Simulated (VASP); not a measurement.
# Br (Fd-3m) in VASP: further runs

Runs on Br. Level: LDA. Tasks: single point, relaxation of cell and atoms.

All numbers are computed with VASP 6.6.1; they aren't measurements. Logs are shortened: lines on timing, memory, paths and dates and some standing lists are left out, and cuts for length are marked.

### Step 1. The cell of the first run

Symmetry: Fd-3m, No. 227, cubic system. The conventional cell has a = 5.828 Å, b = 5.828 Å, c = 5.828 Å, α = 90.00°, β = 90.00°, γ = 90.00°. Within 3.3 Å of Br (site symmetry -43m) lie 4 Br at 2.52 Å.

### Step 2. Single point, LDA (24.74 Å³/atom)

Contents of INCAR:

```
  PREC = Accurate
  ENCUT = 500
  EDIFF = 1E-6
  ISMEAR = -1
  SIGMA = 0.08
  LREAL = False
  LASPH = True
  NELM = 120
  ALGO = Normal
  ISIF = 2
  LWAVE = False
  LCHARG = True
  LELF = True
  LVHAR = True
  NBANDS = 14
  GGA_COMPAT = False
```

Contents of KPOINTS:

```
regular mesh
0
Gamma
  11 11 11
```

Contents of POSCAR:

```
Br
1.0
    0.0000000000      2.9139857676      2.9139857676
    2.9139857676      0.0000000000      2.9139857676
    2.9139857676      2.9139857676      0.0000000000
Br
2
Direct
   -0.1250000000     -0.1250000000     -0.1250000000
    0.1250000000      0.1250000000      0.1250000000
```

Potentials or basis: VASP PAW LDA potentials, release 64 (Br).

On the command line:

```sh
> cat potpaw_LDA.64/Br/POTCAR > POTCAR
> mpirun -np 1 vasp_std > vasp.out
```

OUTCAR:

```text
PREC = Accurate
   ENCUT = 500
   EDIFF = 1E-6
   ISMEAR = -1
   LREAL = False
   LASPH = True
   NELM = 120
   ISIF = 2

 ion  position               nearest neighbor table
   1  0.875  0.875  0.875-   2 2.52   2 2.52   2 2.52   2 2.52
   2  0.125  0.125  0.125-   1 2.52   1 2.52   1 2.52   1 2.52

  LATTYP: Found a face centered cubic cell.
 ALAT       =     5.8279715352

  Lattice vectors:

 A1 = (   0.0000000000,   2.9139857676,   2.9139857676)
 A2 = (   2.9139857676,   0.0000000000,   2.9139857676)
 A3 = (   2.9139857676,   2.9139857676,   0.0000000000)

Analysis of symmetry for initial positions (statically):
=====================================================================
 Subroutine PRICEL returns:
 Original cell was already a primitive cell.

 Routine SETGRP: Setting up the symmetry group for a
 face centered cubic supercell.

 Subroutine GETGRP returns: Found 48 space group operations
 (whereof 12 operations were pure point group operations)
 out of a pool of 48 trial point group operations.

The static configuration has the point symmetry D_3d.
 The point group associated with its full space group is O_h .

Analysis of symmetry for dynamics (positions and initial velocities):
=====================================================================
 Subroutine PRICEL returns:
 Original cell was already a primitive cell.

 Routine SETGRP: Setting up the symmetry group for a
 face centered cubic supercell.

 Subroutine GETGRP returns: Found 48 space group operations
 (whereof 12 operations were pure point group operations)
 out of a pool of 48 trial point group operations.

The dynamic configuration has the point symmetry D_3d.
 The point group associated with its full space group is O_h .

 Subroutine INISYM returns: Found 48 space group operations
 (whereof 12 operations are pure point group operations),
 and found     1 'primitive' translations

----------------------------------------------------------------------------------------

                                     Primitive cell

  volume of cell :      49.4871

  direct lattice vectors                    reciprocal lattice vectors
     0.000000000  2.913985768  2.913985768    -0.171586288  0.171586288  0.171586288
     2.913985768  0.000000000  2.913985768     0.171586288 -0.171586288  0.171586288
     2.913985768  2.913985768  0.000000000     0.171586288  0.171586288 -0.171586288

  length of vectors
     4.120998193  4.120998193  4.120998193     0.297196168  0.297196168  0.297196168

  position of ions in fractional coordinates (direct lattice)
     0.875000000  0.875000000  0.875000000
     0.125000000  0.125000000  0.125000000

  ion indices of the primitive-cell ions
   primitive index   ion index
                 1           1
                 2           2

----------------------------------------------------------------------------------------

 KPOINTS: regular mesh

Automatic generation of k-mesh.
 Grid dimensions read from file:
 generate k-points for:   11   11   11

 Generating k-lattice:

  Cartesian coordinates                     Fractional coordinates (reciprocal lattice)
    -0.015598753  0.015598753  0.015598753     0.090909091  0.000000000  0.000000000
     0.015598753 -0.015598753  0.015598753     0.000000000  0.090909091  0.000000000
     0.015598753  0.015598753 -0.015598753     0.000000000  0.000000000  0.090909091

  Length of vectors
     0.027017833  0.027017833  0.027017833

  Shift w.r.t. Gamma in fractional coordinates (k-lattice)
     0.000000000  0.000000000  0.000000000

 Subroutine IBZKPT returns following result:
 ===========================================

 Found     56 irreducible k-points:

 Following reciprocal coordinates:
            Coordinates               Weight
  0.000000  0.000000  0.000000      1.000000
  0.090909  0.000000  0.000000      8.000000
  0.181818  0.000000  0.000000      8.000000
  0.272727  0.000000  0.000000      8.000000
  0.363636  0.000000  0.000000      8.000000
  0.454545  0.000000  0.000000      8.000000
[... 16 lines left out ...]
 -0.272727  0.181818  0.000000     24.000000
 -0.181818  0.181818  0.000000     12.000000
 [... further k-points ...]
   k-points           NKPTS =     56   k-points in BZ     NKDIM =     56   number of bands    NBANDS=     14
   number of dos      NEDOS =    301   number of ions     NIONS =      2
   total plane-waves  NPLWV =  27000
   dimension x,y,z NGX =    30 NGY =   30 NGZ =   30
   dimension x,y,z NGXF=    60 NGYF=   60 NGZF=   60
   ions per type =               2
   NGX,Y,Z   is equivalent  to a cutoff of  12.10, 12.10, 12.10 a.u.
   NGXF,Y,Z  is equivalent  to a cutoff of  24.20, 24.20, 24.20 a.u.
 SYSTEM =  unknown system
   PREC   = accura    normal or accurate (medium, high low for compatibility)
   ISTART =      0    job   : 0-new  1-cont  2-samecut
   ICHARG =      2    charge: 1-file 2-atom 10-const
   ISPIN  =      1    spin polarized calculation?
   LNONCOLLINEAR =      F non collinear calculations
   LSORBIT =      F    spin-orbit coupling
   LASPH  =      T    aspherical Exc in radial PAW
   ENCUT  =  500.0 eV  36.75 Ry    6.06 a.u.   7.51  7.51  7.51*2*pi/ulx,y,z
   NELM   =    120;   NELMIN=  2; NELMDL= -5     # of ELM steps
   EDIFF  = 0.1E-05   stopping-criterion for ELM
   LREAL  =      F    real-space projection
   EDIFFG = 0.1E-04   stopping-criterion for IOM
   NSW    =      0    number of steps for IOM
   IBRION =     -1    ionic relax: 0-MD 1-quasi-New 2-CG
   NFREE  =      0    steps in history (QN), initial steepest desc. (CG)
   ISIF   =      2    stress and relaxation
   ISYM   =      2    0-nonsym 1-usesym 2-fastsym
   POTIM  = 0.5000    time-step for ionic-motion
   TEBEG  =    0.0;   TEEND  =   0.0 temperature during run
   PSTRESS=    0.0 pullay stress
   NELECT =      14.0000    total number of electrons
   NUPDOWN=      -1.0000    fix difference up-down
   EMIN   =  10.00;   EMAX   =-10.00  energy-range for DOS
   EFERMI =   0.00;   METHOD = LEGACY
   ISMEAR =    -1;   SIGMA  =   0.08  broadening in eV -4-tet -1-fermi 0-gaus
   EFERMI_NEDOS =   21; number of points for ismear=-14 and -15
   IALGO  =     38    algorithm
   IMIX   =      4    mixing-type and parameters
     AMIX     =   0.40;   BMIX     =  1.00
     AMIX_MAG =   1.60;   BMIX_MAG =  1.00
  volume/ion in A,a.u.               =      24.74       166.98
  Fermi-wavevector in a.u.,A,eV,Ry     =   1.074699  2.030886 15.714422  1.154977
  Thomas-Fermi vector in A             =   2.210534
   LORBIT       =      0    0 simple, 1 ext, 2 COOP (PROOUT), +10 PAW based schemes
   GGA     = CA    functional components
   LHFCALC =     F    Hartree Fock is set to
   AEXX    =    0.0000 exact exchange contribution
   IVDW    =     0    specifies the selected vdW correction
   LEPSILON=     F    determine dielectric tensor
   LRPA    =     F    only Hartree local field effects (RPA)
 non-spin polarized calculation
  energy-cutoff  :      500.00
  volume of cell :       49.49
 maximum number of plane-waves:      1277
 NGX is ok and might be reduce to    30

 number of electron      14.0000004 magnetization

 Free energy of the ion-electron system (eV)
  ---------------------------------------------------
  ext. energy  EPLUGINS =         0.00000000
  ---------------------------------------------------
  free energy    TOTEN  =        -1.46806951 eV

  energy without entropy =       -1.42268875  energy(sigma->0) =       -1.44537913

 E-fermi :   4.1089     XC(G=0):  -9.5401

 val. band max:        4.0984105652   @ k =   0.4545   0.1818   0.0909
 cond. band min:       4.1483735332   @ k =  -0.2727   0.2727   0.0000
 fundamental gap:      0.0499629680
 Fermi energy:         4.1088975013

 k-point     1 :       0.0000    0.0000    0.0000
  band No.  band energies     occupation
      1     -14.9237      2.00000
      2      -8.7287      2.00000
      3      -1.3783      2.00000
      4      -1.3783      2.00000
      5      -1.3783      2.00000
      6       1.8135      2.00000
      7       1.8135      2.00000
      8       1.8135      2.00000
      9       7.9936      0.00000
     10      11.5956      0.00000
     11      11.5956      0.00000
     12      13.8761      0.00000
     13      13.8761      0.00000
     14      13.8761      0.00000

 k-point     2 :       0.0909    0.0000    0.0000
  band No.  band energies     occupation
      1     -14.8589      2.00000
      2      -8.9031      2.00000
      3      -1.4649      2.00000
      4      -1.4649      2.00000
      5      -1.3983      2.00000
      6       1.9337      2.00000
      7       1.9442      2.00000
      8       1.9442      2.00000
      9       8.2993      0.00000
     10      11.3188      0.00000
     11      11.3188      0.00000
     12      13.5913      0.00000
     13      14.4604      0.00000
     14      14.4604      0.00000

 k-point     3 :       0.1818    0.0000    0.0000
  band No.  band energies     occupation
      1     -14.6707      2.00000
      2      -9.3659      2.00000
      3      -1.6692      2.00000
      4      -1.6692      2.00000
      5      -1.5018      2.00000
      6       2.2613      2.00000
      7       2.2613      2.00000
      8       2.3588      2.00000
      9       9.0399      0.00000
     10      10.9643      0.00000
     11      10.9643      0.00000
     12      13.1548      0.00000
     13      15.7073      0.00000
     14      15.7073      0.00000

 k-point     4 :       0.2727    0.0000    0.0000
  band No.  band energies     occupation
      1     -14.3817      2.00000
      2      -9.9798      2.00000
      3      -1.8938      2.00000
      4      -1.8938      2.00000
      5      -1.6936      2.00000
      6       2.6176      2.00000
      7       2.6176      2.00000
      8       3.0971      1.99999
      9       9.7583      0.00000
     10      10.9183      0.00000
     11      10.9183      0.00000
     12      12.9203      0.00000
     13      16.0852      0.00000
     14      16.5896      0.00000

 k-point     5 :       0.3636    0.0000    0.0000
  band No.  band energies     occupation
      1     -14.0474      2.00000
      2     -10.5861      2.00000
      3      -2.0713      2.00000
      4      -2.0713      2.00000
      5      -1.8874      2.00000
      6       2.8951      2.00000
      7       2.8951      2.00000
      8       3.9634      1.72082
      9      10.1349      0.00000
     10      11.2697      0.00000
     11      11.2697      0.00000
[... 276 lines left out ...]
 k-point    22 :      -0.3636    0.1818    0.0000
  band No.  band energies     occupation
      1     -13.6279      2.00000
      2     -11.2000      2.00000
      3      -3.2677      2.00000
      4      -2.3015      2.00000
      5      -0.5950      2.00000
      6       2.8541      2.00000
      7       3.3824      1.99977
      8       4.3442      0.10028
      9       9.6935      0.00000
     10      10.9086      0.00000
     11      11.3119      0.00000
     12      13.4071      0.00000
     13      15.8219      0.00000
     14      16.0575      0.00000

 k-point    23 :      -0.2727    0.1818    0.0000
  band No.  band energies     occupation
      1     -13.9442      2.00000
      2     -10.7288      2.00000
      3      -3.0903      2.00000
      4      -2.0845      2.00000
      5      -0.6867      2.00000
      6       2.7117      2.00000
      7       3.0054      2.00000
      8       3.9369      1.79133
      9      10.1014      0.00000
     10      10.3519      0.00000
     11      11.3082      0.00000
     12      13.8634      0.00000
     13      15.3786      0.00000
     14      16.4128      0.00000

 k-point    24 :      -0.1818    0.1818    0.0000
  band No.  band energies     occupation
      1     -14.2737      2.00000
      2     -10.1710      2.00000
      3      -2.7269      2.00000
      4      -1.8495      2.00000
      5      -0.8802      2.00000
      6       2.4052      2.00000
      7       2.6001      2.00000
      8       3.5146      1.99881
      9      10.0651      0.00000
     10      10.2016      0.00000
     11      11.1170      0.00000
     12      14.5398      0.00000
     13      14.9482      0.00000
     14      15.9306      0.00000

 [... further k-points ...]
[... 5 lines left out ...]
  --------------------------------------------------------------------------------------
  -------------------------------------------------------------------------------------
  Total        7.7514284      7.7514284      7.7514284     -0.0000000      0.0000000      0.0000000
  in kB      250.9574238    250.9574238    250.9574238     -0.0000000      0.0000000      0.0000000
  external PRESSURE =     250.9574238 kB  Pullay stress =       0.0000000 kB

 VOLUME and BASIS-vectors are now :
 -----------------------------------------------------------------------------
  energy-cutoff  :      500.00
  volume of cell :       49.49
      direct lattice vectors                 reciprocal lattice vectors
     0.000000000  2.913985768  2.913985768    -0.171586288  0.171586288  0.171586288
     2.913985768  0.000000000  2.913985768     0.171586288 -0.171586288  0.171586288
     2.913985768  2.913985768  0.000000000     0.171586288  0.171586288 -0.171586288

 POSITION                                       TOTAL-FORCE (eV/Angst)
 -----------------------------------------------------------------------------------
      5.09948      5.09948      5.09948        -0.000000     -0.000000     -0.000000
      0.72850      0.72850      0.72850         0.000000      0.000000      0.000000
 -----------------------------------------------------------------------------------
    total drift:                               -0.000000      0.000000      0.000000

  FREE ENERGIE OF THE ION-ELECTRON SYSTEM (eV)
  ---------------------------------------------------
  free  energy   TOTEN  =        -1.4680695059 eV

  energy  without entropy=       -1.4226887476  energy(sigma->0) =       -1.44537913
```

Wall time 21 s (1 thread of Intel Xeon 8481C, shared host); peak memory 0.16 GiB.

What came out:

| Property | Result |
| --- | --- |
| Free energy | -1.4681 eV |
| Pressure | 25.1 GPa |
| Band gap on the k mesh | zero (bands 7 and 8 overlap by 3.33 eV) |

Levels at points of the mesh, in eV from the Fermi level:
| k point | band 4 | band 5 | band 6 | band 7 | band 8 | band 9 | band 10 | band 11 |
| --- | --- | --- | --- | --- | --- | --- | --- | --- |
| (0.00, 0.00, 0.00) | -5.49 | -5.49 | -2.30 | -2.30 | -2.30 | 3.88 | 7.49 | 7.49 |

Caveat: the cell stands under pressure.

### Step 3. Single point, LDA

This run uses another cell than the first one, of 20.94 Å³/atom.

Contents of INCAR:

```
SYSTEM = Br
PREC = Accurate
ENCUT = 500
EDIFF = 1E-6
ISMEAR = -1
SIGMA = 0.08
LREAL = .FALSE.
LASPH = .TRUE.
NELM = 120
ALGO = Normal
ISIF = 2
LWAVE = .FALSE.
LCHARG = .FALSE.
NBANDS = 14
GGA_COMPAT = .FALSE.
```

Contents of KPOINTS:

```
regular mesh
0
G
  14 14 14
  0 0 0
```

Contents of POSCAR:

```
Br
1.0
    0.0000000000      2.7561564780      2.7561564780
    2.7561564780      0.0000000000      2.7561564780
    2.7561564780      2.7561564780      0.0000000000
Br
2
Direct
   -0.1250000000     -0.1250000000     -0.1250000000
    0.1250000000      0.1250000000      0.1250000000
```

Potentials or basis: VASP PAW LDA potentials, release 64 (Br).

On the command line:

```sh
> cat potpaw_LDA.64/Br/POTCAR > POTCAR
> mpirun -np 1 vasp_std > vasp.out
```

It took 20 s on 1 thread of Intel Xeon 8481C, shared host; peak memory 0.17 GiB.

It converged, with:

```
Free energy            : 0.2274 eV
Pressure               : 48.7 GPa
Band gap on the k mesh : zero (bands 7 and 8 overlap by 4.48 eV)
```

Levels at points of the mesh, in eV from the Fermi level:
```
           k point  band 5  band 6  band 7  band 8  band 9  band 10
(0.00, 0.00, 0.00)   -6.52   -2.87   -2.87   -2.87    3.65     6.96
(0.50, 0.00, 0.00)   -6.96   -1.39   -1.39    1.25    6.43     6.49
(0.50, 0.50, 0.00)   -4.22   -4.22    1.61    1.61    5.84     5.84
```

Caveat: the cell stands under pressure.

(Continued in part 2 of 2.)

The gap in the log of VASP goes by the Fermi energy; the results here count the filled bands.